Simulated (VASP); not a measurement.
# ZnO (P1) in VASP: single point with PBE

Aim: the single point of ZnO with PBE.

All numbers are computed with VASP 6.6.1; they aren't measurements. Logs are shortened: lines on timing, memory, paths and dates and some standing lists are left out, and cuts for length are marked.

### Step 1. The cell of the first run

The typed cell holds 4 atoms: a = 3.249 Å, b = 3.249 Å, c = 5.206 Å, α = 90.00°, β = 90.00°, γ = 120.00°.

### Step 2. Single point, PBE

INCAR reads:

```
ALGO = Normal ; EDIFF = 1E-6
ENCUT = 520 ; GGA = PE
ISIF = 2 ; ISMEAR = 0
LASPH = T ; LCHARG = F
LREAL = F ; LWAVE = F
NBANDS = 26 ; NELM = 60
PREC = Accurate ; SIGMA = 0.01
```

KPOINTS reads:

```
k-points
0
Gamma
  12 12 4
```

POSCAR reads:

```
ZnO
1.0
    3.2493080000      0.0000000000      0.0000000000
   -1.6246540000      2.8139830000      0.0000000000
    0.0000000000      0.0000000000      5.2057090000
Zn O
2 2
Direct
    0.3333333333      0.6666666667      0.5000000000
    0.6051150994      0.3333333333      0.0000000000
    0.6666666667      0.3333333333      0.3790100000
    0.3333333333      0.6666666667      0.8790100000
```

Potentials or basis: VASP PAW PBE potentials, release 64 (Zn, O).

Started as:

```bash
cat potpaw_PBE.64/Zn/POTCAR potpaw_PBE.64/O/POTCAR > POTCAR
mpirun -np 1 vasp_std > vasp.out
```

OUTCAR:

```text
EDIFF = 1E-6
   ENCUT = 520
   GGA = PE
   ISIF = 2
   ISMEAR = 0
   LASPH = T
   LREAL = F
   NELM = 60
   PREC = Accurate

 ion  position               nearest neighbor table
   1  0.333  0.667  0.500-   4 1.97   3 1.98   3 1.98   3 1.98
   2  0.605  0.333  0.000-   4 1.82   3 1.98   4 1.99   4 2.15
   3  0.667  0.333  0.379-   1 1.98   1 1.98   1 1.98   2 1.98
   4  0.333  0.667  0.879-   2 1.82   1 1.97   2 1.99   2 2.15

  LATTYP: Found a hexagonal cell.
 ALAT       =     3.2493080000
 C/A-ratio  =     1.6020977390

  Lattice vectors:

 A1 = (   3.2493080000,   0.0000000000,   0.0000000000)
 A2 = (  -1.6246540000,   2.8139830000,   0.0000000000)
 A3 = (   0.0000000000,   0.0000000000,   5.2057090000)

Analysis of symmetry for initial positions (statically):
=====================================================================
 Subroutine PRICEL returns:
 Original cell was already a primitive cell.

 Routine SETGRP: Setting up the symmetry group for a
 hexagonal supercell.

 Subroutine GETGRP returns: Found  1 space group operations
 (whereof  1 operations were pure point group operations)
 out of a pool of 24 trial point group operations.

The static configuration has the point symmetry C_1 .

Analysis of symmetry for dynamics (positions and initial velocities):
=====================================================================
 Subroutine PRICEL returns:
 Original cell was already a primitive cell.

 Routine SETGRP: Setting up the symmetry group for a
 hexagonal supercell.

 Subroutine GETGRP returns: Found  1 space group operations
 (whereof  1 operations were pure point group operations)
 out of a pool of 24 trial point group operations.

The dynamic configuration has the point symmetry C_1 .

 Subroutine INISYM returns: Found  1 space group operations
 (whereof  1 operations are pure point group operations),
 and found     1 'primitive' translations

----------------------------------------------------------------------------------------

                                     Primitive cell

  volume of cell :      47.5984

  direct lattice vectors                    reciprocal lattice vectors
     3.249308000  0.000000000  0.000000000     0.307757836  0.177684087  0.000000000
    -1.624654000  2.813983000  0.000000000     0.000000000  0.355368174  0.000000000
     0.000000000  0.000000000  5.205709000     0.000000000  0.000000000  0.192096792

  length of vectors
     3.249308000  3.249307764  5.205709000     0.355368148  0.355368174  0.192096792

  position of ions in fractional coordinates (direct lattice)
     0.333333333  0.666666667  0.500000000
     0.605115099  0.333333333  0.000000000
     0.666666667  0.333333333  0.379010000
     0.333333333  0.666666667  0.879010000

  ion indices of the primitive-cell ions
   primitive index   ion index
                 1           1
                 2           2
                 3           3
                 4           4

----------------------------------------------------------------------------------------

 KPOINTS: k-points

Automatic generation of k-mesh.
 Grid dimensions read from file:
 generate k-points for:   12   12    4

 Generating k-lattice:

  Cartesian coordinates                     Fractional coordinates (reciprocal lattice)
     0.025646486  0.014807007  0.000000000     0.083333333  0.000000000  0.000000000
     0.000000000  0.029614014  0.000000000     0.000000000  0.083333333  0.000000000
     0.000000000  0.000000000  0.048024198     0.000000000  0.000000000  0.250000000

  Length of vectors
     0.029614012  0.029614014  0.048024198

  Shift w.r.t. Gamma in fractional coordinates (k-lattice)
     0.000000000  0.000000000  0.000000000

 Subroutine IBZKPT returns following result:
 ===========================================

 Found    292 irreducible k-points:

 Following reciprocal coordinates:
            Coordinates               Weight
  0.000000  0.000000  0.000000      1.000000
  0.083333  0.000000  0.000000      2.000000
  0.000000  0.083333  0.000000      2.000000
 -0.083333  0.083333  0.000000      2.000000
  0.166667  0.000000  0.000000      2.000000
  0.000000  0.166667  0.000000      2.000000
[... 16 lines left out ...]
  0.166667  0.083333  0.000000      2.000000
 -0.083333  0.250000  0.000000      2.000000
 [... further k-points ...]
   k-points           NKPTS =    292   k-points in BZ     NKDIM =    292   number of bands    NBANDS=     26
   number of dos      NEDOS =    301   number of ions     NIONS =      4
   total plane-waves  NPLWV =  23040
   dimension x,y,z NGX =    24 NGY =   24 NGZ =   40
   dimension x,y,z NGXF=    48 NGYF=   48 NGZF=   80
   ions per type =               2   2
   NGX,Y,Z   is equivalent  to a cutoff of  12.28, 12.28, 12.77 a.u.
   NGXF,Y,Z  is equivalent  to a cutoff of  24.56, 24.56, 25.55 a.u.
 SYSTEM =  unknown system
   PREC   = accura    normal or accurate (medium, high low for compatibility)
   ISTART =      0    job   : 0-new  1-cont  2-samecut
   ICHARG =      2    charge: 1-file 2-atom 10-const
   ISPIN  =      1    spin polarized calculation?
   LNONCOLLINEAR =      F non collinear calculations
   LSORBIT =      F    spin-orbit coupling
   LASPH  =      T    aspherical Exc in radial PAW
   ENCUT  =  520.0 eV  38.22 Ry    6.18 a.u.   6.04  6.04  9.68*2*pi/ulx,y,z
   NELM   =     60;   NELMIN=  2; NELMDL= -5     # of ELM steps
   EDIFF  = 0.1E-05   stopping-criterion for ELM
   LREAL  =      F    real-space projection
   EDIFFG = 0.1E-04   stopping-criterion for IOM
   NSW    =      0    number of steps for IOM
   IBRION =     -1    ionic relax: 0-MD 1-quasi-New 2-CG
   NFREE  =      0    steps in history (QN), initial steepest desc. (CG)
   ISIF   =      2    stress and relaxation
   ISYM   =      2    0-nonsym 1-usesym 2-fastsym
   POTIM  = 0.5000    time-step for ionic-motion
   TEBEG  =    0.0;   TEEND  =   0.0 temperature during run
   PSTRESS=    0.0 pullay stress
   NELECT =      36.0000    total number of electrons
   NUPDOWN=      -1.0000    fix difference up-down
   EMIN   =  10.00;   EMAX   =-10.00  energy-range for DOS
   EFERMI =   0.00;   METHOD = LEGACY
   ISMEAR =     0;   SIGMA  =   0.01  broadening in eV -4-tet -1-fermi 0-gaus
   EFERMI_NEDOS =   21; number of points for ismear=-14 and -15
   IALGO  =     38    algorithm
   IMIX   =      4    mixing-type and parameters
     AMIX     =   0.40;   BMIX     =  1.00
     AMIX_MAG =   1.60;   BMIX_MAG =  1.00
  volume/ion in A,a.u.               =      11.90        80.30
  Fermi-wavevector in a.u.,A,eV,Ry     =   1.491574  2.818667 30.270162  2.224794
  Thomas-Fermi vector in A             =   2.604212
   LORBIT       =      0    0 simple, 1 ext, 2 COOP (PROOUT), +10 PAW based schemes
   GGA     = PE    functional components
   LHFCALC =     F    Hartree Fock is set to
   AEXX    =    0.0000 exact exchange contribution
   IVDW    =     0    specifies the selected vdW correction
   LEPSILON=     F    determine dielectric tensor
   LRPA    =     F    only Hartree local field effects (RPA)
 non-spin polarized calculation
 Gauss-broadening in eV      SIGMA  =   0.01
  energy-cutoff  :      520.00
  volume of cell :       47.60
 maximum number of plane-waves:      1302
   NGX = 13   NGY = 13   NGZ = 19

 number of electron      36.0000017 magnetization

 Free energy of the ion-electron system (eV)
  ---------------------------------------------------
  ext. energy  EPLUGINS =         0.00000000
  ---------------------------------------------------
  free energy    TOTEN  =       -17.65911894 eV

  energy without entropy =      -17.65911894  energy(sigma->0) =      -17.65911894

 E-fermi :   1.2703     XC(G=0): -10.9104

 val. band max:        1.2185365271   @ k =   0.0000   0.0000   0.0000
 cond. band min:       2.0474873652   @ k =   0.0000   0.0000   0.0000
 fundamental gap:      0.8289508381
 Fermi energy:         1.2702578700

 k-point     1 :       0.0000    0.0000    0.0000
  band No.  band energies     occupation
      1     -16.9256      2.00000
      2     -16.1875      2.00000
      3      -4.7810      2.00000
      4      -4.5402      2.00000
      5      -4.4561      2.00000
      6      -4.3723      2.00000
[... 18 lines left out ...]
     25      15.3508      0.00000
     26      15.6985      0.00000

 k-point     2 :       0.0833    0.0000    0.0000
  band No.  band energies     occupation
      1     -16.8885      2.00000
      2     -16.1709      2.00000
      3      -4.7720      2.00000
      4      -4.5431      2.00000
      5      -4.4182      2.00000
      6      -4.3906      2.00000
[... 18 lines left out ...]
     25      15.4569      0.00000
     26      15.7743      0.00000

 k-point     3 :       0.0000    0.0833    0.0000
  band No.  band energies     occupation
      1     -16.8873      2.00000
      2     -16.1703      2.00000
      3      -4.7828      2.00000
      4      -4.5237      2.00000
      5      -4.4164      2.00000
      6      -4.3706      2.00000
[... 18 lines left out ...]
     25      15.4199      0.00000
     26      15.7172      0.00000

 k-point     4 :      -0.0833    0.0833    0.0000
  band No.  band energies     occupation
      1     -16.8866      2.00000
      2     -16.1705      2.00000
      3      -4.7906      2.00000
      4      -4.5150      2.00000
      5      -4.4451      2.00000
      6      -4.3552      2.00000
[... 18 lines left out ...]
     25      15.3576      0.00000
     26      15.4716      0.00000
[... 496 lines left out ...]
      1     -16.8154      2.00000
      2     -16.1403      2.00000
      3      -4.7944      2.00000
      4      -4.5111      2.00000
      5      -4.4178      2.00000
      6      -4.3673      2.00000
[... 18 lines left out ...]
     25      15.1112      0.00000
     26      15.9061      0.00000

 k-point    23 :       0.1667    0.0833    0.0000
  band No.  band energies     occupation
      1     -16.6905      2.00000
      2     -16.0897      2.00000
      3      -4.7202      2.00000
      4      -4.6214      2.00000
      5      -4.4284      2.00000
      6      -4.3051      2.00000
[... 18 lines left out ...]
     25      14.9365      0.00000
     26      16.0281      0.00000

 k-point    24 :      -0.0833    0.2500    0.0000
  band No.  band energies     occupation
      1     -16.6790      2.00000
      2     -16.0872      2.00000
      3      -4.8598      2.00000
      4      -4.4629      2.00000
      5      -4.3588      2.00000
      6      -4.2362      2.00000
[... 18 lines left out ...]
     25      14.5074      0.00000
     26      16.2186      0.00000

 [... further k-points ...]
[... 5 lines left out ...]
  --------------------------------------------------------------------------------------
  -------------------------------------------------------------------------------------
  Total        2.6105807      1.9994937      2.2360572     -1.6362818     -0.4813971      1.0589543
  in kB       87.8730040     67.3036135     75.2664186    -55.0777830    -16.2039835     35.6447508
  external PRESSURE =      76.8143454 kB  Pullay stress =       0.0000000 kB

 VOLUME and BASIS-vectors are now :
 -----------------------------------------------------------------------------
  energy-cutoff  :      520.00
  volume of cell :       47.60
      direct lattice vectors                 reciprocal lattice vectors
     3.249308000  0.000000000  0.000000000     0.307757836  0.177684087  0.000000000
    -1.624654000  2.813983000  0.000000000     0.000000000  0.355368174  0.000000000
     0.000000000  0.000000000  5.205709000     0.000000000  0.000000000  0.192096792

 POSITION                                       TOTAL-FORCE (eV/Angst)
 -----------------------------------------------------------------------------------
     -0.00000      1.87599      2.60285        -0.063011      0.016387     -0.076352
      1.42465      0.93799      0.00000         1.719390     -0.684604      0.385765
      1.62465      0.93799      1.97302         0.006590     -0.026249     -0.006209
     -0.00000      1.87599      4.57587        -1.662970      0.694466     -0.303204
 -----------------------------------------------------------------------------------
    total drift:                               -0.000291      0.000146     -0.000068

  FREE ENERGIE OF THE ION-ELECTRON SYSTEM (eV)
  ---------------------------------------------------
  free  energy   TOTEN  =       -17.6591189429 eV

  energy  without entropy=      -17.6591189429  energy(sigma->0) =      -17.65911894
```

Wall time 7.6 min (1 thread of Oxide Virtual Turin-like, shared host); peak memory 0.35 GiB.

What came out:

```yaml
Free_energy: -17.6591 eV
Pressure: 7.7 GPa
Largest_force: 1.890 eV/Å
Band_gap_on_the_k_mesh: 0.83 eV
```

Forces on the atoms (eV/Å):
```
Zn  -0.063  0.016 -0.076
Zn   1.719 -0.685  0.386
O    0.007 -0.026 -0.006
O   -1.663  0.694 -0.303
```

Levels at points of the mesh, in eV from the valence-band top:
```tsv
k point	band 16	band 17	band 18	band 19	band 20	band 21
(0.00, 0.00, 0.00)	-0.13	-0.03	0.00	0.83	5.20	8.22
(0.50, 0.00, 0.00)	-2.21	-1.10	-0.70	5.68	6.69	7.57
(0.00, 0.50, 0.00)	-2.21	-1.31	-0.76	5.75	6.75	7.57
(0.50, 0.50, 0.00)	-2.37	-1.53	-0.93	5.82	6.95	7.57
(0.00, 0.00, 0.50)	-0.50	-0.36	-0.27	3.43	3.50	10.03
(0.50, 0.00, 0.50)	-1.45	-1.35	-1.08	5.54	5.74	8.30
(0.00, 0.50, 0.50)	-1.55	-1.41	-1.17	5.64	5.70	8.36
(0.50, 0.50, 0.50)	-1.57	-1.49	-1.27	5.65	5.87	8.38
```

Caveat: the cell stands under pressure; forces of over 1 eV/Å act on the atoms, so gaps and moduli don't describe the material at rest.
